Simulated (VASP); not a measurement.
# CsCl (Pm-3m) in VASP: elastic constants with PBE

Aim: the elastic constants of CsCl with PBE.

Everything below comes from runs of VASP 6.6.1. Logs are shortened: lines on timing, memory, paths and dates and some standing lists are left out, and cuts for length are marked.

### 1 The cell of the first run

The structure is cubic, space group Pm-3m (No. 221). Conventional cell: a = 4.219 Å, b = 4.219 Å, c = 4.219 Å, α = 90.00°, β = 90.00°, γ = 90.00°. Cs (site symmetry m-3m) has 8 Cl at 3.65 Å and 6 Cs at 4.22 Å within 4.8 Å. Cl (site symmetry m-3m) has 8 Cs at 3.65 Å and 6 Cl at 4.22 Å within 4.8 Å.

### 2 Elastic constants, PBE

File INCAR:

```
SYSTEM = CsCl
ALGO = Normal
EDIFF = 1E-8
ENCUT = 500
GGA = PE
GGA_COMPAT = .FALSE.
IBRION = 6
ISIF = 3
ISMEAR = 0
LASPH = .TRUE.
LCHARG = .FALSE.
LREAL = .FALSE.
LWAVE = .FALSE.
NELM = 120
NFREE = 2
NSW = 1
POTIM = 0.015
PREC = Accurate
SIGMA = 0.01
```

File KPOINTS:

```
k-points
0
G
  6 6 6
  0 0 0
```

File POSCAR:

```
CsCl
1.0
    4.2193000000      0.0000000000      0.0000000000
    0.0000000000      4.2193000000      0.0000000000
    0.0000000000      0.0000000000      4.2193000000
Cs Cl
1 1
Direct
    0.0000000000      0.0000000000      0.0000000000
    0.5000000000      0.5000000000      0.5000000000
```

Potentials or basis: VASP PAW PBE potentials, release 64 (Cs_sv, Cl).

Command:

```
cat potpaw_PBE.64/Cs_sv/POTCAR potpaw_PBE.64/Cl/POTCAR > POTCAR
mpirun -np 1 vasp_std > vasp.out
```

OUTCAR:

```text
SYSTEM = CsCl
   EDIFF = 1E-8
   ENCUT = 500
   GGA = PE
   IBRION = 6
   ISIF = 3
   ISMEAR = 0
   LASPH = .TRUE.
   LREAL = .FALSE.
   NELM = 120
   NFREE = 2
   NSW = 1
   POTIM = 0.015
   PREC = Accurate

 ion  position               nearest neighbor table
   1  0.000  0.000  0.000-
   2  0.500  0.500  0.500-

  LATTYP: Found a simple cubic cell.
 ALAT       =     4.2193000000

  Lattice vectors:

 A1 = (   4.2193000000,   0.0000000000,   0.0000000000)
 A2 = (   0.0000000000,   4.2193000000,   0.0000000000)
 A3 = (   0.0000000000,   0.0000000000,   4.2193000000)

Analysis of symmetry for initial positions (statically):
=====================================================================
 Subroutine PRICEL returns:
 Original cell was already a primitive cell.

 Routine SETGRP: Setting up the symmetry group for a
 simple cubic supercell.

 Subroutine GETGRP returns: Found 48 space group operations
 (whereof 48 operations were pure point group operations)
 out of a pool of 48 trial point group operations.

The static configuration has the point symmetry O_h .

Analysis of symmetry for dynamics (positions and initial velocities):
=====================================================================
 Subroutine PRICEL returns:
 Original cell was already a primitive cell.

 Routine SETGRP: Setting up the symmetry group for a
 simple cubic supercell.

 Subroutine GETGRP returns: Found 48 space group operations
 (whereof 48 operations were pure point group operations)
 out of a pool of 48 trial point group operations.

The dynamic configuration has the point symmetry O_h .

 Subroutine INISYM returns: Found 48 space group operations
 (whereof 48 operations are pure point group operations),
 and found     1 'primitive' translations

----------------------------------------------------------------------------------------

[... 687 lines left out ...]
      5      -6.6268      2.00000
      6      -1.0867      2.00000
      7      -0.7939      2.00000
      8      -0.7275      2.00000
      9       5.1838      0.00000
     10       5.3974      0.00000
     11       5.7228      0.00000
     12       8.4673      0.00000

 [... further k-points ...]

------------------------ aborting loop because EDIFF is reached ----------------------------------------

  FORCE on cell =-STRESS in cart. coord.  units (eV):
  Direction    XX          YY          ZZ          XY          YZ          ZX
  --------------------------------------------------------------------------------------
  -------------------------------------------------------------------------------------
  Total       -0.0578150     -0.0576971     -0.0576971      0.0000000     -0.0000000      0.0000000
  in kB       -1.2331890     -1.2306751     -1.2306751      0.0000000     -0.0000000      0.0000000
  external PRESSURE =      -1.2315131 kB  Pullay stress =       0.0000000 kB
[... 17 lines left out ...]
  FREE ENERGIE OF THE ION-ELECTRON SYSTEM (eV)
  ---------------------------------------------------
  free  energy   TOTEN  =        -6.5411255361 eV

  energy  without entropy=       -6.5411255361  energy(sigma->0) =       -6.54112554

 INTERNAL STRAIN TENSORS FROM STRAINED CELLS
 ============================================

 INTERNAL STRAIN TENSOR FOR ION    1 for displacements in x,y,z  (eV/Angst):
          X           Y           Z          XY          YZ          ZX
  --------------------------------------------------------------------------------
  x     0.00000     0.00000     0.00000     0.00000     0.00000    -0.00000
  y     0.00000     0.00000     0.00000     0.00000     0.00000     0.00000
  z     0.00000     0.00000     0.00000     0.00000     0.00000     0.00000

 INTERNAL STRAIN TENSORS FROM DISPLACED ATOMS
 ============================================

 INTERNAL STRAIN TENSOR FOR ION    1 for displacements in x,y,z  (eV/Angst):
          X           Y           Z          XY          YZ          ZX
  --------------------------------------------------------------------------------
  x     0.00000     0.00000     0.00000     0.00000     0.00000     0.00000
  y     0.00000     0.00000     0.00000     0.00000     0.00000     0.00000
  z     0.00000     0.00000     0.00000     0.00000     0.00000     0.00000

 INTERNAL STRAIN TENSOR FOR ION    2 for displacements in x,y,z  (eV/Angst):
          X           Y           Z          XY          YZ          ZX
  --------------------------------------------------------------------------------
  x     0.00000     0.00000     0.00000     0.00000     0.00000     0.00000
  y     0.00000     0.00000     0.00000     0.00000     0.00000     0.00000
  z     0.00000     0.00000     0.00000     0.00000     0.00000     0.00000

 Eigenvectors and eigenvalues of the dynamical matrix
 ----------------------------------------------------

   1 f  =    2.143396 THz    13.467353 2PiTHz   71.495989 cm-1     8.864369 meV
             X         Y         Z           dx          dy          dz
      0.000000  0.000000  0.000000     0.000000    0.459773    0.000000
      2.109650  2.109650  2.109650    -0.000000   -0.888036    0.000000
[... 21 lines left out ...]
   6 f/i=    0.002112 THz     0.013268 2PiTHz    0.070440 cm-1     0.008733 meV
             X         Y         Z           dx          dy          dz
      0.000000  0.000000  0.000000    -0.068077    0.293865    0.835235
      2.109650  2.109650  2.109650    -0.035246    0.152146    0.432436

--------------------------------------------------------------------------------------------------------

 ELASTIC MODULI CONTR FROM IONIC RELAXATION (kBar)
 Direction    XX          YY          ZZ          XY          YZ          ZX
 --------------------------------------------------------------------------------
 XX           0.0000      0.0000      0.0000      0.0000      0.0000      0.0000
 YY           0.0000      0.0000      0.0000      0.0000      0.0000      0.0000
 ZZ           0.0000      0.0000      0.0000      0.0000      0.0000      0.0000
 XY           0.0000      0.0000      0.0000      0.0000      0.0000      0.0000
 YZ           0.0000      0.0000      0.0000      0.0000      0.0000      0.0000
 ZX           0.0000      0.0000      0.0000      0.0000      0.0000      0.0000
 --------------------------------------------------------------------------------

 TOTAL ELASTIC MODULI (kBar)
 Direction    XX          YY          ZZ          XY          YZ          ZX
 --------------------------------------------------------------------------------
 XX         320.6175     51.3681     51.3681      0.0000      0.0000     -0.0000
 YY          51.3681    320.6175     51.3681     -0.0000     -0.0000     -0.0000
 ZZ          51.3681     51.3681    320.6175     -0.0000      0.0000      0.0000
 XY           0.0000     -0.0000     -0.0000     46.8819      0.0000      0.0000
 YZ           0.0000     -0.0000      0.0000      0.0000     46.8819      0.0000
 ZX          -0.0000     -0.0000      0.0000      0.0000      0.0000     46.8819
 --------------------------------------------------------------------------------
```

It took 4 min on 1 thread of Intel Xeon Platinum 8259CL at 2.50GHz (Skylake/Cascade Lake), shared host; peak memory 0.27 GiB.

Results:

```
Elastic constants C11, C12, C44                         : 32, 5, 5 GPa
Voigt bulk modulus                                      : 14 GPa
Highest phonon frequency at Γ, LO-TO splitting left out : 71 cm⁻¹
```

Phonon frequencies in cm⁻¹ (negative: imaginary):
```tsv
q point	frequencies
(0.000, 0.000, 0.000)	0 0 0 71 71 71
```

Elastic tensor in Voigt notation (GPa, in the Cartesian axes of the cell as first typed):
```
32  5  5  0  0  0
 5 32  5  0  0  0
 5  5 32  0  0  0
 0  0  0  5  0  0
 0  0  0  0  5  0
 0  0  0  0  0  5
```

Clamped-ion elastic tensor (GPa):
```
32  5  5  0  0  0
 5 32  5  0  0  0
 5  5 32  0  0  0
 0  0  0  5  0  0
 0  0  0  0  5  0
 0  0  0  0  0  5
```

Note on the elastic constants: the cell is under a tension of 0.12 GPa (a pressure of −0.12 GPa), the mean of the first three numbers on OUTCAR's first "in kB" line. That line isn't among those quoted here. With IBRION = 6, VASP's tables follow a convention in which the nine constants of the upper-left block (C11, C12, …, C33) lack the cell's pressure, while stability, moduli and sound speeds follow from the slopes of stress against strain, which include it. So 0.12 GPa was taken from those nine, and the others, such as C44, are unchanged. The table in the OUTCAR excerpt is as VASP printed it.

Caveat: spin-orbit coupling is left out, which moves the levels of the heavy elements.
